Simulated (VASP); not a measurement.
# Si20H8Cl3 in VASP: notebook

Si20H8Cl3 is run at these levels: PBE; tasks: single point.

Program: VASP 6.6.1. These are calculated values, not measurements. Logs are shortened: lines on timing, memory, paths and dates and some standing lists are left out, and cuts for length are marked.

## (1) The cell of the first run

The cell holds a slab with vacuum, 31 atoms: a = 7.679 Å, b = 7.679 Å, c = 21.220 Å, α = 90.00°, β = 90.00°, γ = 90.00°.

## (2) Single point, PBE

Contents of INCAR:

```
ALGO = Normal ; EDIFF = 1E-6
ENCUT = 400 ; GGA = PE
GGA_COMPAT = F ; ISIF = 2
ISMEAR = -1 ; LASPH = T
LCHARG = T ; LELF = T
LREAL = Auto ; LVHAR = T
LWAVE = F ; NBANDS = 76
NELM = 120 ; NELMDL = -8
PREC = Accurate ; SIGMA = 0.02
```

Contents of KPOINTS:

```
k-points
0
Gamma
  1 1 1
```

Contents of POSCAR:

```
Si20H8Cl3
1.0
    7.6791800000      0.0000000000      0.0000000000
    0.0000000000      7.6791800000      0.0000000000
    0.0000000000      0.0000000000     21.2197350000
H Si Cl
8 20 3
Direct
    0.4093926695      0.0000000000      0.0471259420
    0.0906086327      0.0000000000      0.0471259420
    0.9093939718      0.0000000000      0.0471259420
    0.5906099349      0.0000000000      0.0471259420
    0.4093926695      0.5000013022      0.0471259420
    0.0906086327      0.5000013022      0.0471259420
    0.9093939718      0.5000013022      0.0471259420
    0.5906099349      0.5000013022      0.0471259420
    0.2500006511      0.0000000000      0.0879134447
    0.7500019533      0.0000000000      0.0879134447
    0.2500006511      0.5000013022      0.0879134447
    0.7500019533      0.5000013022      0.0879134447
    0.2585171854      0.2512247401      0.1451290509
    0.7528668426      0.2447136283      0.1506427861
    0.2527613625      0.7520334202      0.1433382651
    0.7345055071      0.7498977755      0.1463307624
    0.0159131574      0.2795090101      0.2071090897
    0.5036214804      0.2725811871      0.2093899853
   -0.0203016468      0.7607843546      0.2022315547
    0.4934511237      0.7530882204      0.2131317851
    0.0076049787      0.0154443573      0.2569023600
    0.5166957930      0.0057558229      0.2710637056
    0.0057818673      0.5146252595      0.2679439682
    0.5126068148      0.5134272149      0.2764360629
    0.2507429179      0.1001409005      0.3196128510
    0.7728429338      0.1028755674      0.3276572493
    0.2404683833      0.4046265356      0.3238164850
    0.7609927102      0.4238473379      0.3281850598
    0.7487387976      0.0282842699      0.4179835422
    0.2477738509      0.4146015590      0.4195104227
    0.8057761376      0.5040902805      0.4168949329
```

Potentials or basis: VASP PAW PBE potentials, release 64 (H, Si, Cl).

Started as:

```console
cat potpaw_PBE.64/H/POTCAR potpaw_PBE.64/Si/POTCAR potpaw_PBE.64/Cl/POTCAR > POTCAR
mpirun -np 1 vasp_gam > vasp.out
```

OUTCAR:

```text
EDIFF = 1E-6
   ENCUT = 400
   GGA = PE
   ISIF = 2
   ISMEAR = -1
   LASPH = T
   LREAL = Auto
   NELM = 120
   NELMDL = -8
   PREC = Accurate

 ion  position               nearest neighbor table
   1  0.409  0.000  0.047-   9 1.50
   2  0.091  0.000  0.047-   9 1.50
   3  0.909  0.000  0.047-  10 1.50
   4  0.591  0.000  0.047-  10 1.50
   5  0.409  0.500  0.047-  11 1.50
   6  0.091  0.500  0.047-  11 1.50
   7  0.909  0.500  0.047-  12 1.50
   8  0.591  0.500  0.047-  12 1.50
   9  0.250  0.000  0.088-   1 1.50   2 1.50  15 2.24  13 2.28
  10  0.750  0.000  0.088-   4 1.50   3 1.50  16 2.29  14 2.30
  11  0.250  0.500  0.088-   5 1.50   6 1.50  13 2.26  15 2.26
  12  0.750  0.500  0.088-   8 1.50   7 1.50  16 2.29  14 2.37
  13  0.259  0.251  0.145-  11 2.26   9 2.28  17 2.29  18 2.33
  14  0.753  0.245  0.151-  18 2.29  10 2.30  17 2.36  12 2.37
[... 8 lines left out ...]
  23  0.006  0.515  0.268-  17 2.22  27 2.32  19 2.36  28 2.38
  24  0.513  0.513  0.276-  20 2.28  28 2.31  18 2.33  27 2.46
  25  0.251  0.100  0.320-  27 2.34  21 2.38  22 2.40
  26  0.773  0.103  0.328-  29 2.01  22 2.42  21 2.44  28 2.47
  27  0.240  0.405  0.324-  30 2.03  23 2.32  25 2.34  24 2.46
  28  0.761  0.424  0.328-  31 2.01  24 2.31  23 2.38  26 2.47
  29  0.749  0.028  0.418-  26 2.01
  30  0.248  0.415  0.420-  27 2.03
  31  0.806  0.504  0.417-  28 2.01

  LATTYP: Found a simple tetragonal cell.
 ALAT       =     7.6791800000
 C/A-ratio  =     2.7632813660

  Lattice vectors:

 A1 = (   7.6791800000,   0.0000000000,   0.0000000000)
 A2 = (   0.0000000000,   7.6791800000,   0.0000000000)
 A3 = (   0.0000000000,   0.0000000000,  21.2197350000)

Analysis of symmetry for initial positions (statically):
=====================================================================
 Subroutine PRICEL returns:
 Original cell was already a primitive cell.

 Routine SETGRP: Setting up the symmetry group for a
 simple tetragonal supercell.

 Subroutine GETGRP returns: Found  1 space group operations
 (whereof  1 operations were pure point group operations)
 out of a pool of 16 trial point group operations.

The static configuration has the point symmetry C_1 .

Analysis of symmetry for dynamics (positions and initial velocities):
=====================================================================
 Subroutine PRICEL returns:
 Original cell was already a primitive cell.

[... 144 lines left out ...]
   NSW    =      0    number of steps for IOM
   IBRION =     -1    ionic relax: 0-MD 1-quasi-New 2-CG
   NFREE  =      0    steps in history (QN), initial steepest desc. (CG)
   ISIF   =      2    stress and relaxation
   ISYM   =      2    0-nonsym 1-usesym 2-fastsym
   POTIM  = 0.5000    time-step for ionic-motion
   TEBEG  =    0.0;   TEEND  =   0.0 temperature during run
   PSTRESS=    0.0 pullay stress
   NELECT =     109.0000    total number of electrons
   NUPDOWN=      -1.0000    fix difference up-down
   EMIN   =  10.00;   EMAX   =-10.00  energy-range for DOS
   EFERMI =   0.00;   METHOD = LEGACY
   ISMEAR =    -1;   SIGMA  =   0.02  broadening in eV -4-tet -1-fermi 0-gaus
   EFERMI_NEDOS =   21; number of points for ismear=-14 and -15
   IALGO  =     38    algorithm
   IMIX   =      4    mixing-type and parameters
     AMIX     =   0.40;   BMIX     =  1.00
     AMIX_MAG =   1.60;   BMIX_MAG =  1.00
  volume/ion in A,a.u.               =      40.37       272.40
  Fermi-wavevector in a.u.,A,eV,Ry     =   0.725706  1.371385  7.165489  0.526649
  Thomas-Fermi vector in A             =   1.816495
   LORBIT       =      0    0 simple, 1 ext, 2 COOP (PROOUT), +10 PAW based schemes
   GGA     = PE    functional components
   LHFCALC =     F    Hartree Fock is set to
   AEXX    =    0.0000 exact exchange contribution
   IVDW    =     0    specifies the selected vdW correction
   LEPSILON=     F    determine dielectric tensor
   LRPA    =     F    only Hartree local field effects (RPA)
 non-spin polarized calculation
  energy-cutoff  :      400.00
  volume of cell :     1251.32
 maximum number of plane-waves:     11399
 NGX is ok and might be reduce to    50
   NGX = 25   NGY = 25   NGZ = 69

 number of electron     108.9999983 magnetization

 Free energy of the ion-electron system (eV)
  ---------------------------------------------------
  ext. energy  EPLUGINS =         0.00000000
  ---------------------------------------------------
  free energy    TOTEN  =      -132.54342353 eV

  energy without entropy =     -132.51569764  energy(sigma->0) =     -132.52956058

 E-fermi :  -0.7294     XC(G=0):  -4.3051

 val. band max:       -1.2571106049   @ k =   0.0000   0.0000   0.0000
 cond. band min:      -0.7294206318   @ k =   0.0000   0.0000   0.0000
 fundamental gap:      0.5276899731
 Fermi energy:        -0.7294206318

 k-point     1 :       0.0000    0.0000    0.0000
  band No.  band energies     occupation
      1     -17.2262      2.00000
      2     -17.0742      2.00000
      3     -16.9550      2.00000
      4     -12.7162      2.00000
      5     -11.4922      2.00000
      6     -10.9816      2.00000
[... 58 lines left out ...]
     65       1.3921      0.00000
     66       1.7321      0.00000
 [bands above 66 left out]

------------------------ aborting loop because EDIFF is reached ----------------------------------------

  FORCE on cell =-STRESS in cart. coord.  units (eV):
  Direction    XX          YY          ZZ          XY          YZ          ZX
  --------------------------------------------------------------------------------------
  -------------------------------------------------------------------------------------
  Total       36.2148157     19.9137542     10.3804298     -1.2883060      1.0624428      1.2049459
  in kB       46.3689446     25.4972929     13.2909575     -1.6495290      1.3603369      1.5427959
  external PRESSURE =      28.3857317 kB  Pullay stress =       0.0000000 kB

 VOLUME and BASIS-vectors are now :
 -----------------------------------------------------------------------------
  energy-cutoff  :      400.00
  volume of cell :     1251.32
      direct lattice vectors                 reciprocal lattice vectors
     7.679180000  0.000000000  0.000000000     0.130222237  0.000000000  0.000000000
     0.000000000  7.679180000  0.000000000     0.000000000  0.130222237  0.000000000
     0.000000000  0.000000000 21.219735000     0.000000000  0.000000000  0.047125942

 POSITION                                       TOTAL-FORCE (eV/Angst)
 -----------------------------------------------------------------------------------
      3.14380      0.00000      1.00000        -0.871205      0.045473     -0.020103
      0.69580      0.00000      1.00000         0.890608      0.025168      0.115721
      6.98340      0.00000      1.00000        -0.914913     -0.068473      0.101454
      4.53540      0.00000      1.00000         0.881555      0.138376      0.037743
      3.14380      3.83960      1.00000        -0.848735      0.097409     -0.063400
      0.69580      3.83960      1.00000         0.882868      0.055153      0.041920
[... 23 lines left out ...]
      1.90270      3.18380      8.90190         0.020777      0.410327      1.167143
      6.18770      3.87100      8.84640        -0.119226      0.450897      1.111731
 -----------------------------------------------------------------------------------
    total drift:                               -0.003031      0.001506      0.008854

  FREE ENERGIE OF THE ION-ELECTRON SYSTEM (eV)
  ---------------------------------------------------
  free  energy   TOTEN  =      -132.5434235253 eV

  energy  without entropy=     -132.5156976380  energy(sigma->0) =     -132.52956058
```

OSZICAR:

```text
N       E                     dE             d eps       ncg     rms          rms(c)
DAV:   1     0.634851758993E+03    0.63485E+03   -0.37351E+04   152   0.920E+02
DAV:   2    -0.543667451742E+02   -0.68922E+03   -0.65766E+03   208   0.196E+02
DAV:   3    -0.134796586443E+03   -0.80430E+02   -0.78252E+02   192   0.656E+01
[... 25 lines left out ...]
DAV:  29    -0.132543415845E+03   -0.60925E-05   -0.31003E-07   128   0.140E-03    0.954E-04
DAV:  30    -0.132543419082E+03   -0.32368E-05   -0.11576E-07   112   0.699E-04    0.821E-04
DAV:  31    -0.132543421823E+03   -0.27407E-05   -0.70042E-08   112   0.673E-04    0.582E-04
DAV:  32    -0.132543422988E+03   -0.11654E-05   -0.39655E-08   104   0.442E-04    0.482E-04
DAV:  33    -0.132543423525E+03   -0.53712E-06   -0.16992E-08   112   0.276E-04
   1 F= -.13254342E+03 E0= -.13252956E+03  d E =-.277259E-01
```

stdout:

```text
POSCAR found type information on POSCAR H SiCl
 POSCAR found :  3 types and      31 ions
 scaLAPACK will be used
 LDA part: xc-table for (Slater+PW92), standard interpolation
 POSCAR, INCAR and KPOINTS ok, starting setup
 FFT: planning ... GRIDC
 FFT: planning ... GRID_SOFT
 FFT: planning ... GRID
 WAVECAR not read
 entering main loop
```

Wall time 3.2 min (1 thread of Intel Xeon 8481C, shared host); peak memory 0.69 GiB.

What came out:

- Free energy: -132.5434 eV
- Largest force: 2.090 eV/Å
- Band gap on the k mesh: zero (an odd number of electrons rules out a gap without spin polarisation)

Forces in eV/Å, atoms in the order of the input:
```
H   -0.871  0.045 -0.020
H    0.891  0.025  0.116
H   -0.915 -0.068  0.101
H    0.882  0.138  0.038
H   -0.849  0.097 -0.063
H    0.883  0.055  0.042
H   -0.890  0.124  0.077
H    0.868 -0.038 -0.010
Si   0.275  0.393 -1.151
Si  -0.118  0.071 -0.636
Si   0.226 -0.164 -1.228
Si  -0.171 -0.762 -0.562
Si   0.257  0.329  0.791
Si   0.530  0.962 -0.026
Si  -0.917 -0.292  1.574
Si  -0.511 -0.098  0.070
Si  -0.744 -1.386 -1.246
Si  -0.119 -1.100 -0.077
Si   1.802 -0.385  0.620
Si   0.087  0.353 -0.171
Si   0.254  0.756  1.852
Si  -0.357  1.618  0.642
Si  -0.890  0.763  0.830
Si  -1.308 -0.885  0.571
Si   0.288 -0.972 -1.256
Si  -0.597  0.022 -2.002
Si   1.478  0.384 -1.024
Si   0.496 -0.419 -1.292
Cl   0.139 -0.429  1.162
Cl   0.021  0.410  1.167
Cl  -0.119  0.451  1.112
```

Caveat: the k points lie up to 0.82 Å⁻¹ apart, too coarse for converged energies and pressures of a metal; the atoms stand as in a frame of molecular dynamics; there is no dipole correction, which matters where the two faces differ; an odd number of electrons without spin polarisation forces a metal; a magnetic or distorted state may lie lower.

## (3) Single point, PBE

Contents of INCAR:

```
SYSTEM = Si20H8Cl3
ALGO     = Normal         ! electronic algorithm
EDIFF    = 1E-6           ! SCF threshold, eV
ENCUT    = 400            ! plane-wave cutoff, eV
GGA      = PE             ! functional
GGA_COMPAT= .False.      
ISIF     = 2              ! what is computed and relaxed
ISMEAR   = -1             ! smearing method
LASPH    = .True.         ! aspherical terms in the spheres
LCHARG   = .False.        ! write CHGCAR
LREAL    = Auto         
LWAVE    = .False.        ! write WAVECAR
NBANDS   = 76             ! bands
NELM     = 120            ! most SCF steps
NELMDL   = -8           
PREC     = Accurate       ! precision mode
SIGMA    = 0.02           ! smearing width, eV
```

Contents of KPOINTS:

```
k-points
0
Gamma
  1 1 1
  0 0 0
```

Contents of POSCAR:

```
Si20H8Cl3
1.0
    7.6791800000      0.0000000000      0.0000000000
    0.0000000000      7.6791800000      0.0000000000
    0.0000000000      0.0000000000     21.2197350000
H Si Cl
8 20 3
Direct
    0.4093926695      0.0000000000      0.0471259420
    0.0906086327      0.0000000000      0.0471259420
    0.9093939718      0.0000000000      0.0471259420
    0.5906099349      0.0000000000      0.0471259420
    0.4093926695      0.5000013022      0.0471259420
    0.0906086327      0.5000013022      0.0471259420
    0.9093939718      0.5000013022      0.0471259420
    0.5906099349      0.5000013022      0.0471259420
    0.2500006511      0.0000000000      0.0879134447
    0.7500019533      0.0000000000      0.0879134447
    0.2500006511      0.5000013022      0.0879134447
    0.7500019533      0.5000013022      0.0879134447
    0.2725421204      0.2588557632      0.1556145729
    0.7617089325      0.2547537628      0.1491536063
    0.2346865160      0.7473714641      0.1471931671
    0.7311848400      0.7470979974      0.1503176171
    0.0086858232      0.2650673640      0.2009827173
    0.5167088153      0.2543761183      0.2143005085
   -0.0005339112      0.7358337739      0.2081128723
    0.4769910329      0.7692878667      0.2127689154
   -0.0080347120      0.0115897791      0.2685990188
    0.5033610359      0.0192859133      0.2734058649
   -0.0149625351      0.5025015692      0.2755736582
    0.4970973463      0.5101586367      0.2841929930
    0.2515502957      0.1031229897      0.3024354451
    0.7445586638      0.0895538326      0.3254470426
    0.2537640738      0.4103302696      0.3203715786
    0.7510437312      0.3986363127      0.3259183020
    0.7620865770      0.0290786256      0.4266217274
    0.2581916298      0.4415054732      0.4209996025
    0.7939389362      0.4994673910      0.4181484830
```

Potentials or basis: VASP PAW PBE potentials, release 64 (H, Si, Cl).

Started as:

```console
cat potpaw_PBE.64/H/POTCAR potpaw_PBE.64/Si/POTCAR potpaw_PBE.64/Cl/POTCAR > POTCAR
mpirun -np 1 vasp_gam > vasp.out
```

It took 5.5 min on 1 thread of Intel Xeon (Emerald Rapids), shared host; peak memory 0.71 GiB.

The run converged. Its results:

| Item | Value |
| --- | --- |
| Free energy | -132.4438 eV |
| Largest force | 2.804 eV/Å |
| Band gap on the k mesh | zero (an odd number of electrons rules out a gap without spin polarisation) |

Forces on the atoms (eV/Å):
```
H   -0.880 -0.192  0.098
H    0.904  0.206  0.095
H   -0.913 -0.108  0.089
H    0.893  0.112  0.053
H   -0.873  0.165  0.019
H    0.853 -0.184  0.164
H   -0.893  0.120  0.126
H    0.887 -0.162 -0.005
Si   0.022  0.828  0.155
Si  -0.088 -0.009 -0.094
Si   0.428 -0.431 -0.325
Si  -0.438  0.265 -0.524
Si  -0.583 -0.853 -1.402
Si  -0.921 -0.688 -0.662
Si   1.086  0.425 -0.095
Si   0.736  0.315  0.173
Si   0.768  0.007  1.650
Si   0.417  1.956 -0.442
Si  -2.034  1.460  1.261
Si   0.734 -1.243  0.642
Si  -0.022 -0.882 -0.732
Si   0.402 -2.194 -0.225
Si   1.492 -0.759 -0.928
Si   1.495  0.769 -1.794
Si  -1.518  1.282  0.338
Si   1.165 -0.131  2.094
Si  -2.158 -0.650  1.540
Si  -0.707  0.914  1.245
Cl  -0.158  0.105 -1.457
Cl   0.043 -0.130 -0.624
Cl  -0.138 -0.311 -0.436
```

Levels at points of the mesh, in eV from the Fermi level:
```csv
k point,band 52,band 53,band 54,band 55,band 56,band 57
"(0.00, 0.00, 0.00)",-0.98,-0.74,-0.70,0.00,0.84,1.16
```

Caveat: the k points lie up to 0.82 Å⁻¹ apart, too coarse for converged energies and pressures of a metal; the atoms stand as in a frame of molecular dynamics; there is no dipole correction, which matters where the two faces differ; an odd number of electrons without spin polarisation forces a metal; a magnetic or distorted state may lie lower.

The gap in the log of VASP goes by the Fermi energy; the results here count the filled bands.